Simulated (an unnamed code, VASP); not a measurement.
## One calculation of ZrC, two programs

```
Zr C
1.0
     0.00000    2.36500    2.36500
     2.36500    0.00000    2.36500
     2.36500    2.36500    0.00000
Zr C
1 1
Direct
  0.47000 0.47000 0.53000
  0.03000 0.03000 0.97000
```

Change from the starting cell: shortest bond scaled by 0.88, PAW files.

Alike in both runs: task electric field gradients; functional r2SCAN; k mesh 11 × 11 × 11; occupations fermi-dirac, width 0.05 eV; no spin polarisation.

|  | VASP | unnamed code |
| --- | --- | --- |
| version | VASP 6.6.1 | unnamed code |
| potentials or method | VASP PAW PBE potentials, release 64 (Zr_sv, C) | PAW with the unnamed code's default frozen-core files, scalar-relativistic |
| plane-wave cutoff (eV) | 520 | 500 |
| valence electrons in the cell | 16 | 16 |

|  | VASP | unnamed code | unnamed code less VASP |
| --- | --- | --- | --- |
| pressure (GPa) | 4.0 | 3.8 | -0.25 |
| traceless stress, the component that is largest in VASP (GPa) | 14.36 | 14.16 | -0.198 |
| rms of the force components (eV/Å) | 1.373 | 1.358 | -0.0142 |
| size of Vzz on the site where it differs most (V/Å²) | 43.1 | 45.0 | +1.97 |

VASP's potentials were made for PBE, not for r2SCAN. Atom by atom the forces differ by 0.014 eV/Å (rms over components). With one functional, cell and mesh, what is left measures potentials, basis and numerics.

Cost of the runs:

|  | VASP | unnamed code |
| --- | --- | --- |
| wall time | not given | 4 s |
| run on | 1 core | 1 thread |
| processor | Intel Xeon Platinum 8375C (Ice Lake) | AMD EPYC 9R45 (Zen 5) |
| launch command | `mpirun -np 1 vasp_std > vasp.out` | `dft run input.yaml --threads 1 --pin off --max-ram 2048MiB --backend cpu --events-out ev --progress --plain --runs-dir out` |

Each time is that of a single run on a host shared with other jobs, which can slow it. A time includes anything else that the run computed. The unnamed code was a development build.
